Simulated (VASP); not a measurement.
Here is a VASP 6.6.1 calculation.

File INCAR:

```
ALGO     = Normal         # electronic algorithm
EDIFF    = 1E-6           # SCF threshold, eV
ENCUT    = 520            # plane-wave cutoff, eV
GGA      = PE             # functional
ISIF     = 2              # what is computed and relaxed
ISMEAR   = 0              # smearing method
IVDW     = 12             # dispersion correction
LASPH    = True           # aspherical terms in the spheres
LCHARG   = False          # write CHGCAR
LREAL    = False          # projectors in reciprocal space
LWAVE    = False          # write WAVECAR
NBANDS   = 84             # bands
NELM     = 100            # most SCF steps
PREC     = Accurate       # precision mode
SIGMA    = 0.05           # smearing width, eV
```

Contents of KPOINTS:

```
k-points
0
Gamma
  3 2 4
```

POSCAR

```
Ti12H
1.0
    5.9000000000      0.0000000000      0.0000000000
   -4.4250000000      7.6643250000      0.0000000000
    0.0000000000      0.0000000000      4.6846000000
Ti H
12 1
Direct
    0.0013144646      0.0003408878      0.0051334431
    0.1639584522      0.2191295800      0.5009338918
    0.0056585552      0.3312721869      0.0014633553
    0.1744374270      0.5584143763      0.4961736146
    0.0033456548      0.6708844511     -0.0042340069
    0.1675025771      0.8898165018      0.4972524511
    0.4995319975     -0.0006116657      0.0036093000
    0.6634153786      0.2180793198      0.5047802990
    0.4927586537      0.3309054363      0.0047838329
    0.6612928201      0.5579978384      0.4995142261
    0.5031260041      0.6701271603      0.0002466819
    0.6657124823      0.8889011165      0.4959910036
    0.8337603428      0.4447934107      0.7509978476
```

Potentials or basis: VASP PAW PBE potentials, release 64 (Ti_sv, H).

Run with:

```console
$ cat potpaw_PBE.64/Ti_sv/POTCAR potpaw_PBE.64/H/POTCAR > POTCAR
$ mpirun -np 1 vasp_std > vasp.out
```

(1) What does it give for the dispersion energy per atom?

(2) What does it give for the largest force?

(3) Predict the pressure.

Results:

(1) -0.560 eV.

(2) 0.024 eV/Å.

(3) -6.7 GPa.

Caveat: the k points lie up to 0.41 Å⁻¹ apart, too coarse for converged energies and pressures of a metal.

The PBE+D3(BJ) single point behind this (13 atoms in its input) took 6.9 min of wall time on one MPI rank of AMD EPYC 7R13 (Zen 3). The host was shared, so the time is rough.
